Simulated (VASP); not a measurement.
# ScAlN2 (R-3m) in VASP: settings compared, part 2 of 2

VASP 6.6.1.

## 3. Single point, r2SCAN

Contents of POSCAR:

```
ScAlN2
1.0
    1.5184655394      0.8766864879      4.9153867990
   -1.5184655394      0.8766864879      4.9153867990
    0.0000000000     -1.7533729759      4.9153867990
Sc Al N
1 1 2
Direct
    1.0000000000      0.0000000000      0.0000000000
    0.5000000000      0.5000000000      0.5000000000
    0.2433103314      0.2433103314      0.2433103314
    0.7566896686      0.7566896686      0.7566896686
```

Contents of INCAR.step1:

```
PREC = Accurate ; ENCUT = 520
ISMEAR = 0 ; SIGMA = 0.01
LREAL = False ; LASPH = True
NELM = 80 ; NBANDS = 20
GGA = PE ; ALGO = Normal
EDIFF = 1E-4 ; LWAVE = True
LCHARG = False
```

Contents of INCAR.step2:

```
PREC = Accurate ; ENCUT = 520
EDIFF = 1E-7 ; ISMEAR = 0
SIGMA = 0.01 ; LREAL = False
LASPH = True ; NELM = 80
ALGO = Normal ; ISIF = 2
LWAVE = False ; LCHARG = True
METAGGA = R2SCAN ; LMIXTAU = True
LELF = True ; LVHAR = True
NBANDS = 20 ; ISTART = 1
```

Contents of KPOINTS:

```
regular mesh
0
Gamma
  10 10 10
```

Potentials or basis: VASP PAW PBE potentials, release 64 (Sc_sv, Al, N).

The run is started by

```sh
cat potpaw_PBE.64/Sc_sv/POTCAR potpaw_PBE.64/Al/POTCAR potpaw_PBE.64/N/POTCAR > POTCAR
cp INCAR.step1 INCAR
mpirun -np 1 vasp_std > vasp.out
cp INCAR.step2 INCAR
mpirun -np 1 vasp_std > vasp.out
```

OUTCAR:

```text
PREC = Accurate
   ENCUT = 520
   EDIFF = 1E-7
   ISMEAR = 0
   LREAL = False
   LASPH = True
   NELM = 80
   ISIF = 2
   METAGGA = R2SCAN
   ISTART = 1

 ion  position               nearest neighbor table
   1  0.000  0.000  0.000-   4 2.20   4 2.20   3 2.20   3 2.20   4 2.20   3 2.20   2 3.02   2 3.02
                             2 3.02   2 3.02   2 3.02   2 3.02
   2  0.500  0.500  0.500-   3 2.09   3 2.09   4 2.09   4 2.09   3 2.09   4 2.09   1 3.02   1 3.02
                             1 3.02   1 3.02   1 3.02   1 3.02
   3  0.243  0.243  0.243-   2 2.09   2 2.09   2 2.09   1 2.20   1 2.20   1 2.20
   4  0.757  0.757  0.757-   2 2.09   2 2.09   2 2.09   1 2.20   1 2.20   1 2.20

  LATTYP: Found a trigonal (rhomboedric) cell.
 ALAT       =     5.2187492923
 COS(alpha) =     0.8306804879

  Lattice vectors:

 A1 = (   1.5184655394,   0.8766864879,   4.9153867990)
 A2 = (  -1.5184655394,   0.8766864879,   4.9153867990)
 A3 = (   0.0000000000,  -1.7533729759,   4.9153867990)

Analysis of symmetry for initial positions (statically):
=====================================================================
 Subroutine PRICEL returns:
 Original cell was already a primitive cell.
[... 169 lines left out ...]
  ---------------------------------------------------
  free energy    TOTEN  =       -43.37605991 eV

  energy without entropy =      -43.37605991  energy(sigma->0) =      -43.37605991

 E-fermi :   7.7078     XC(G=0): -12.7858

 val. band max:        7.5436781166   @ k =   0.0000   0.0000   0.0000
 cond. band min:       8.7196944121   @ k =   0.5000   0.5000   0.0000
 fundamental gap:      1.1760162955
 Fermi energy:         7.7077592618

 k-point     1 :       0.0000    0.0000    0.0000
  band No.  band energies     occupation
      1     -42.7253      2.00000
      2     -20.6017      2.00000
      3     -20.1105      2.00000
      4     -20.1105      2.00000
      5      -9.2054      2.00000
      6      -6.2973      2.00000
[... 541 lines left out ...]
     19      16.3739      0.00000
     20      19.2334      0.00000

 [... further k-points ...]
[... 5 lines left out ...]
  --------------------------------------------------------------------------------------
  -------------------------------------------------------------------------------------
  Total        0.2055063      0.2055063      0.2630529      0.0000000     -0.0000000      0.0000000
  in kB        8.3864372      8.3864372     10.7348363      0.0000000     -0.0000000      0.0000000
  external PRESSURE =       9.1692369 kB  Pullay stress =       0.0000000 kB

 VOLUME and BASIS-vectors are now :
 -----------------------------------------------------------------------------
  energy-cutoff  :      520.00
  volume of cell :       39.26
      direct lattice vectors                 reciprocal lattice vectors
     1.518465539  0.876686488  4.915386799     0.329279781  0.190109770  0.067814263
    -1.518465539  0.876686488  4.915386799    -0.329279781  0.190109770  0.067814263
     0.000000000 -1.753372976  4.915386799     0.000000000 -0.380219540  0.067814263

 POSITION                                       TOTAL-FORCE (eV/Angst)
 -----------------------------------------------------------------------------------
      0.00000      0.00000      0.00000         0.000000      0.000000      0.000000
      0.00000     -0.00000      7.37308        -0.000000      0.000000      0.000000
      0.00000     -0.00000      3.58789         0.000000      0.000000     -0.122944
      0.00000     -0.00000     11.15827         0.000000     -0.000000      0.122944
 -----------------------------------------------------------------------------------
    total drift:                                0.000000     -0.000000      0.000000

  FREE ENERGIE OF THE ION-ELECTRON SYSTEM (eV)
  ---------------------------------------------------
  free  energy   TOTEN  =       -43.3760599095 eV

  energy  without entropy=      -43.3760599095  energy(sigma->0) =      -43.37605991
```

OUTCAR.step1:

```text
PREC = Accurate
   ENCUT = 520
   ISMEAR = 0
   LREAL = False
   LASPH = True
[... 782 lines left out ...]
      0.00000      0.00000      0.00000        -0.000000      0.000000      0.000000
      0.00000     -0.00000      7.37308         0.000000      0.000000      0.000000
      0.00000     -0.00000      3.58789        -0.000000      0.000000     -0.015973
      0.00000     -0.00000     11.15827        -0.000000     -0.000000      0.015973
 -----------------------------------------------------------------------------------
    total drift:                                0.000000     -0.000000      0.000000

  FREE ENERGIE OF THE ION-ELECTRON SYSTEM (eV)
  ---------------------------------------------------
  free  energy   TOTEN  =       -32.5817044316 eV

  energy  without entropy=      -32.5817044316  energy(sigma->0) =      -32.58170443
```

OSZICAR.step1:

```text
N       E                     dE             d eps       ncg     rms          rms(c)
DAV:   1     0.202568836465E+03    0.20257E+03   -0.11287E+04  4728   0.126E+03
DAV:   2    -0.182912624440E+02   -0.22086E+03   -0.21338E+03  4828   0.376E+02
DAV:   3    -0.383723947384E+02   -0.20081E+02   -0.19160E+02  6784   0.106E+02
DAV:   4    -0.389516050364E+02   -0.57921E+00   -0.57795E+00  7076   0.182E+01
DAV:   5    -0.389576796459E+02   -0.60746E-02   -0.60726E-02  6096   0.165E+00    0.172E+01
DAV:   6    -0.326664235780E+02    0.62913E+01   -0.26211E+01  7508   0.445E+01    0.699E+00
DAV:   7    -0.326353823808E+02    0.31041E-01   -0.13459E+00  6892   0.976E+00    0.497E+00
DAV:   8    -0.325869116228E+02    0.48471E-01   -0.20624E-01  7384   0.531E+00    0.738E-01
DAV:   9    -0.325825356063E+02    0.43760E-02   -0.10689E-02  7212   0.130E+00    0.406E-01
DAV:  10    -0.325818079158E+02    0.72769E-03   -0.78090E-03  7368   0.822E-01    0.138E-01
DAV:  11    -0.325817358754E+02    0.72040E-04   -0.13769E-03  5328   0.218E-01    0.460E-02
DAV:  12    -0.325817044316E+02    0.31444E-04   -0.31822E-04  4392   0.175E-01
   1 F= -.32581704E+02 E0= -.32581704E+02  d E =0.000000E+00
```

Wall time 16 min (1 thread of Intel Xeon 6975P-C, shared host); peak memory 0.33 GiB.

Results:

- Free energy: -43.3761 eV
- Pressure: 0.9 GPa
- Largest force: 0.123 eV/Å
- Band gap on the k mesh: 1.18 eV, indirect (least direct gap 3.08 eV)

Forces on the atoms (eV/Å):
```
Sc   0.000  0.000  0.000
Al   0.000  0.000  0.000
N    0.000  0.000 -0.123
N    0.000  0.000  0.123
```

Levels at points of the mesh, in eV from the valence-band top:
```csv
k point,band 8,band 9,band 10,band 11,band 12,band 13,band 14,band 15,band 16,band 17
"(0.00, 0.00, 0.00)",-2.40,-2.40,-0.35,-0.35,0.00,3.51,3.67,3.67,5.81,5.96
"(0.50, 0.00, 0.00)",-5.82,-4.07,-3.25,-1.84,-1.13,2.52,5.78,5.97,6.27,7.11
"(0.50, 0.50, 0.00)",-5.28,-2.34,-2.33,-2.32,-1.90,1.18,5.49,5.77,7.01,7.35
"(0.50, 0.50, 0.50)",-3.20,-1.98,-1.98,-0.97,-0.97,3.46,3.84,3.84,5.91,5.91
```

Caveat: the PAW data sets were made with another functional, which shifts forces and pressure a little.
